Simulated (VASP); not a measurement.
# TaN (C222_1) in VASP: a series of runs

Runs on TaN. Level: PBEsol. Tasks: single point.

Everything below comes from runs of VASP 6.6.1. Logs are shortened: lines on timing, memory, paths and dates and some standing lists are left out, and cuts for length are marked.

### 1 The cell of the first run

It takes space group C222_1 (No. 20, orthorhombic). Conventional cell: a = 2.774 Å, b = 4.804 Å, c = 5.860 Å, α = 90.00°, β = 90.00°, γ = 90.00°. Within 2.8 Å of Ta (site symmetry 2) lie 6 N at 2.14 to 2.20 Å and 6 Ta at 2.77 Å. N (site symmetry 2) has 6 Ta at 2.14 to 2.20 Å and 6 N at 2.77 Å within 2.8 Å.

### 2 Single point, PBEsol (atoms displaced along a vibrational mode, the cell strained)

File INCAR:

```
SYSTEM = TaN
PREC = Accurate
ENCUT = 520
EDIFF = 1E-6
ISMEAR = 0
SIGMA = 0.15
LREAL = .FALSE.
LASPH = .TRUE.
NELM = 100
ALGO = Normal
ISIF = 2
LWAVE = .FALSE.
LCHARG = .FALSE.
GGA = PS
NBANDS = 24
```

File KPOINTS:

```
Automatic mesh
0
G
  15 15 8
  0 0 0
```

File POSCAR:

```
TaN
1.0
    2.7736134188      0.0000000000      0.0000000000
   -1.3868067094      2.4020196810      0.0000000000
    0.0000000000      0.0000000000      5.8600190937
Ta N
2 2
Direct
   -0.0163714235      0.0000000000      0.0000000000
    0.0163714235      0.0000000000      0.5000000000
    0.3333333333      0.6666666667      0.2500000000
    0.6666666667      0.3333333333      0.7500000000
```

Potentials or basis: VASP PAW PBE potentials, release 64 (Ta_pv, N).

On the command line:

```bash
cat potpaw_PBE.64/Ta_pv/POTCAR potpaw_PBE.64/N/POTCAR > POTCAR
mpirun -np 1 vasp_std > vasp.out
```

OUTCAR:

```text
SYSTEM = TaN
   PREC = Accurate
   ENCUT = 520
   EDIFF = 1E-6
   ISMEAR = 0
   LREAL = .FALSE.
   LASPH = .TRUE.
   NELM = 100
   ISIF = 2
   GGA = PS

 ion  position               nearest neighbor table
   1  0.984  0.000  0.000-   4 2.14   3 2.14   3 2.17   4 2.17   3 2.20   4 2.20   2 2.93   2 2.93

   2  0.016  0.000  0.500-   3 2.14   4 2.14   4 2.17   3 2.17   4 2.20   3 2.20   1 2.93   1 2.93

   3  0.333  0.667  0.250-   2 2.14   1 2.14   1 2.17   2 2.17   1 2.20   2 2.20
   4  0.667  0.333  0.750-   1 2.14   2 2.14   2 2.17   1 2.17   2 2.20   1 2.20

  LATTYP: Found a hexagonal cell.
 ALAT       =     2.7736134188
 C/A-ratio  =     2.1127742799

  Lattice vectors:

 A1 = (   2.7736134188,   0.0000000000,   0.0000000000)
 A2 = (  -1.3868067094,   2.4020196810,   0.0000000000)
 A3 = (   0.0000000000,   0.0000000000,   5.8600190937)

Analysis of symmetry for initial positions (statically):
=====================================================================
 Subroutine PRICEL returns:
 Original cell was already a primitive cell.

 Routine SETGRP: Setting up the symmetry group for a
 hexagonal supercell.

 Subroutine GETGRP returns: Found  4 space group operations
 (whereof  2 operations were pure point group operations)
 out of a pool of 24 trial point group operations.

The static configuration has the point symmetry C_2 .
 The point group associated with its full space group is D_2 .

Analysis of symmetry for dynamics (positions and initial velocities):
=====================================================================
 Subroutine PRICEL returns:
 Original cell was already a primitive cell.

 Routine SETGRP: Setting up the symmetry group for a
 hexagonal supercell.

 Subroutine GETGRP returns: Found  4 space group operations
 (whereof  2 operations were pure point group operations)
 out of a pool of 24 trial point group operations.

The dynamic configuration has the point symmetry C_2 .
 The point group associated with its full space group is D_2 .

 Subroutine INISYM returns: Found  4 space group operations
 (whereof  2 operations are pure point group operations),
 and found     1 'primitive' translations

----------------------------------------------------------------------------------------

                                     Primitive cell

  volume of cell :      39.0411

  direct lattice vectors                    reciprocal lattice vectors
     2.773613419  0.000000000  0.000000000     0.360540511  0.208158161  0.000000000
    -1.386806709  2.402019681  0.000000000     0.000000000  0.416316322  0.000000000
     0.000000000  0.000000000  5.860019094     0.000000000  0.000000000  0.170647908

  length of vectors
     2.773613419  2.773613419  5.860019094     0.416316322  0.416316322  0.170647908

  position of ions in fractional coordinates (direct lattice)
     0.983628577  0.000000000  0.000000000
     0.016371423  0.000000000  0.500000000
     0.333333333  0.666666667  0.250000000
     0.666666667  0.333333333  0.750000000

  ion indices of the primitive-cell ions
   primitive index   ion index
                 1           1
                 2           2
                 3           3
                 4           4

----------------------------------------------------------------------------------------

 KPOINTS: Automatic mesh

Automatic generation of k-mesh.
 Grid dimensions read from file:
 generate k-points for:   15   15    8

 Generating k-lattice:

  Cartesian coordinates                     Fractional coordinates (reciprocal lattice)
     0.024036034  0.013877211  0.000000000     0.066666667  0.000000000  0.000000000
     0.000000000  0.027754421  0.000000000     0.000000000  0.066666667  0.000000000
     0.000000000  0.000000000  0.021330989     0.000000000  0.000000000  0.125000000

  Length of vectors
     0.027754421  0.027754421  0.021330989

  Shift w.r.t. Gamma in fractional coordinates (k-lattice)
     0.000000000  0.000000000  0.000000000

 Subroutine IBZKPT returns following result:
 ===========================================

 Found    320 irreducible k-points:

 Following reciprocal coordinates:
            Coordinates               Weight
  0.000000  0.000000  0.000000      1.000000
  0.066667  0.000000  0.000000      4.000000
  0.000000  0.066667  0.000000      2.000000
  0.133333  0.000000  0.000000      4.000000
  0.000000  0.133333  0.000000      2.000000
  0.200000  0.000000  0.000000      4.000000
[... 16 lines left out ...]
 -0.266667  0.200000  0.000000      4.000000
  0.266667  0.066667  0.000000      4.000000
 [... further k-points ...]
   k-points           NKPTS =    320   k-points in BZ     NKDIM =    320   number of bands    NBANDS=     24
   number of dos      NEDOS =    301   number of ions     NIONS =      4
   total plane-waves  NPLWV =  27648
   dimension x,y,z NGX =    24 NGY =   24 NGZ =   48
   dimension x,y,z NGXF=    48 NGYF=   48 NGZF=   96
   ions per type =               2   2
   NGX,Y,Z   is equivalent  to a cutoff of  14.39, 14.39, 13.62 a.u.
   NGXF,Y,Z  is equivalent  to a cutoff of  28.77, 28.77, 27.23 a.u.
 SYSTEM =  TaN
   PREC   = accura    normal or accurate (medium, high low for compatibility)
   ISTART =      0    job   : 0-new  1-cont  2-samecut
   ICHARG =      2    charge: 1-file 2-atom 10-const
   ISPIN  =      1    spin polarized calculation?
   LNONCOLLINEAR =      F non collinear calculations
   LSORBIT =      F    spin-orbit coupling
   LASPH  =      T    aspherical Exc in radial PAW
   ENCUT  =  520.0 eV  38.22 Ry    6.18 a.u.   5.16  5.16 10.90*2*pi/ulx,y,z
   NELM   =    100;   NELMIN=  2; NELMDL= -5     # of ELM steps
   EDIFF  = 0.1E-05   stopping-criterion for ELM
   LREAL  =      F    real-space projection
   EDIFFG = 0.1E-04   stopping-criterion for IOM
   NSW    =      0    number of steps for IOM
   IBRION =     -1    ionic relax: 0-MD 1-quasi-New 2-CG
   NFREE  =      0    steps in history (QN), initial steepest desc. (CG)
   ISIF   =      2    stress and relaxation
   ISYM   =      2    0-nonsym 1-usesym 2-fastsym
   POTIM  = 0.5000    time-step for ionic-motion
   TEBEG  =    0.0;   TEEND  =   0.0 temperature during run
   PSTRESS=    0.0 pullay stress
   NELECT =      32.0000    total number of electrons
   NUPDOWN=      -1.0000    fix difference up-down
   EMIN   =  10.00;   EMAX   =-10.00  energy-range for DOS
   EFERMI =   0.00;   METHOD = LEGACY
   ISMEAR =     0;   SIGMA  =   0.15  broadening in eV -4-tet -1-fermi 0-gaus
   EFERMI_NEDOS =   21; number of points for ismear=-14 and -15
   IALGO  =     38    algorithm
   IMIX   =      4    mixing-type and parameters
     AMIX     =   0.40;   BMIX     =  1.00
     AMIX_MAG =   1.60;   BMIX_MAG =  1.00
  volume/ion in A,a.u.               =       9.76        65.87
  Fermi-wavevector in a.u.,A,eV,Ry     =   1.532090  2.895231 31.936958  2.347300
  Thomas-Fermi vector in A             =   2.639344
   LORBIT       =      0    0 simple, 1 ext, 2 COOP (PROOUT), +10 PAW based schemes
   GGA     = PS    functional components
   LHFCALC =     F    Hartree Fock is set to
   AEXX    =    0.0000 exact exchange contribution
   IVDW    =     0    specifies the selected vdW correction
   LEPSILON=     F    determine dielectric tensor
   LRPA    =     F    only Hartree local field effects (RPA)
 non-spin polarized calculation
 Gauss-broadening in eV      SIGMA  =   0.15
  energy-cutoff  :      520.00
  volume of cell :       39.04
 maximum number of plane-waves:      1068
 NGX is ok and might be reduce to    24

 number of electron      32.0000005 magnetization

 Free energy of the ion-electron system (eV)
  ---------------------------------------------------
  ext. energy  EPLUGINS =         0.00000000
  ---------------------------------------------------
  free energy    TOTEN  =       -46.30483377 eV

  energy without entropy =      -46.29563564  energy(sigma->0) =      -46.30023471

 E-fermi :   9.0407     XC(G=0): -14.0625

 val. band max:        9.0363598644   @ k =   0.0000   0.0000   0.3750
 cond. band min:       9.0468621292   @ k =   0.2667   0.2667   0.1250
 fundamental gap:      0.0105022648
 Fermi energy:         9.0406938767

 k-point     1 :       0.0000    0.0000    0.0000
  band No.  band energies     occupation
      1     -26.4462      2.00000
      2     -25.5212      2.00000
      3     -24.9786      2.00000
      4     -24.9778      2.00000
      5     -24.9111      2.00000
      6     -24.9093      2.00000
[... 16 lines left out ...]
     23      13.8302      0.00000
     24      15.7372      0.00000

 k-point     2 :       0.0667    0.0000    0.0000
  band No.  band energies     occupation
      1     -26.4272      2.00000
      2     -25.5095      2.00000
      3     -25.0636      2.00000
      4     -24.9956      2.00000
      5     -24.9889      2.00000
      6     -24.9263      2.00000
[... 16 lines left out ...]
     23      14.1567      0.00000
     24      15.5728      0.00000

 k-point     3 :       0.0000    0.0667    0.0000
  band No.  band energies     occupation
      1     -26.4272      2.00000
      2     -25.5095      2.00000
      3     -25.0630      2.00000
      4     -24.9962      2.00000
      5     -24.9876      2.00000
      6     -24.9276      2.00000
[... 16 lines left out ...]
     23      14.1560      0.00000
     24      15.5760      0.00000

 k-point     4 :       0.1333    0.0000    0.0000
  band No.  band energies     occupation
      1     -26.3731      2.00000
      2     -25.4764      2.00000
      3     -25.2984      2.00000
      4     -25.2057      2.00000
      5     -25.0449      2.00000
      6     -24.9728      2.00000
[... 16 lines left out ...]
     23      14.6834      0.00000
     24      15.5453      0.00000

 k-point     5 :       0.0000    0.1333    0.0000
  band No.  band energies     occupation
      1     -26.3732      2.00000
      2     -25.4763      2.00000
      3     -25.2978      2.00000
      4     -25.2045      2.00000
      5     -25.0455      2.00000
      6     -24.9742      2.00000
[... 16 lines left out ...]
     23      14.6889      0.00000
     24      15.5368      0.00000

 k-point     6 :       0.2000    0.0000    0.0000
  band No.  band energies     occupation
      1     -26.2924      2.00000
      2     -25.6295      2.00000
      3     -25.5147      2.00000
      4     -25.4265      2.00000
      5     -25.1167      2.00000
      6     -25.0406      2.00000
[... 16 lines left out ...]
     23      14.6546      0.00000
     24      16.3554      0.00000
[... 379 lines left out ...]
 k-point    21 :       0.2000    0.0667    0.0000
  band No.  band energies     occupation
      1     -26.2359      2.00000
      2     -25.8310      2.00000
      3     -25.7031      2.00000
      4     -25.3926      2.00000
      5     -25.1871      2.00000
      6     -25.1068      2.00000
[... 16 lines left out ...]
     23      15.1591      0.00000
     24      16.1894      0.00000

 k-point    22 :      -0.0667    0.2667    0.0000
  band No.  band energies     occupation
      1     -26.2361      2.00000
      2     -25.8306      2.00000
      3     -25.7024      2.00000
      4     -25.3923      2.00000
      5     -25.1874      2.00000
      6     -25.1079      2.00000
[... 16 lines left out ...]
     23      15.1503      0.00000
     24      16.1750      0.00000

 k-point    23 :      -0.2667    0.2000    0.0000
  band No.  band energies     occupation
      1     -26.2357      2.00000
      2     -25.8313      2.00000
      3     -25.7035      2.00000
      4     -25.3928      2.00000
      5     -25.1868      2.00000
      6     -25.1064      2.00000
[... 16 lines left out ...]
     23      15.1515      0.00000
     24      16.1796      0.00000

 k-point    24 :       0.2667    0.0667    0.0000
  band No.  band energies     occupation
      1     -26.1782      2.00000
      2     -26.1298      2.00000
      3     -26.0185      2.00000
      4     -25.3367      2.00000
      5     -25.2764      2.00000
      6     -25.1908      2.00000
[... 16 lines left out ...]
     23      15.8210      0.00000
     24      16.7450      0.00000

 [... further k-points ...]

------------------------ aborting loop because EDIFF is reached ----------------------------------------

  FORCE on cell =-STRESS in cart. coord.  units (eV):
  Direction    XX          YY          ZZ          XY          YZ          ZX
  --------------------------------------------------------------------------------------
  -------------------------------------------------------------------------------------
  Total       10.6014592     10.5620677      4.3730705      0.0000000      0.0000000      0.0000000
  in kB      435.0655589    433.4489998    179.4632526      0.0000000      0.0000000      0.0000000
  external PRESSURE =     349.3259371 kB  Pullay stress =       0.0000000 kB

 VOLUME and BASIS-vectors are now :
 -----------------------------------------------------------------------------
  energy-cutoff  :      520.00
  volume of cell :       39.04
      direct lattice vectors                 reciprocal lattice vectors
     2.773613419  0.000000000  0.000000000     0.360540511  0.208158161  0.000000000
    -1.386806709  2.402019681  0.000000000     0.000000000  0.416316322  0.000000000
     0.000000000  0.000000000  5.860019094     0.000000000  0.000000000  0.170647908

 POSITION                                       TOTAL-FORCE (eV/Angst)
 -----------------------------------------------------------------------------------
      2.72821      0.00000      0.00000         0.831828      0.000000     -0.000000
      0.04541      0.00000      2.93001        -0.831828      0.000000     -0.000000
     -0.00000      1.60135      1.46500        -0.000000     -0.016160      0.000000
      1.38681      0.80067      4.39501        -0.000000      0.016160     -0.000000
 -----------------------------------------------------------------------------------
    total drift:                               -0.000000      0.000000     -0.000000

  FREE ENERGIE OF THE ION-ELECTRON SYSTEM (eV)
  ---------------------------------------------------
  free  energy   TOTEN  =       -46.3048337739 eV

  energy  without entropy=      -46.2956356409  energy(sigma->0) =      -46.30023471
```

Run time: 2.3 min. Hardware: 1 thread of Intel Xeon Platinum 8488C (Sapphire Rapids), shared host; peak memory 0.37 GiB.

What came out:

```yaml
Free_energy: -46.3048 eV
Pressure: 34.9 GPa
Largest_force: 0.832 eV/Å
Band_gap_on_the_k_mesh: zero (bands 16 and 17 overlap by 1.15 eV)
```

Forces on the atoms (eV/Å):
```
Ta   0.832  0.000  0.000
Ta  -0.832  0.000  0.000
N    0.000 -0.016  0.000
N    0.000  0.016  0.000
```

Caveat: the cell differs from its parent crystal (atoms displaced along a vibrational mode, the cell strained); the stress differs along the axes, from 18 to 44 GPa; the PAW data sets were made with another functional, which shifts forces and pressure a little; spin-orbit coupling is left out, which moves the levels of the heavy elements.

[end of part 1 of 2]
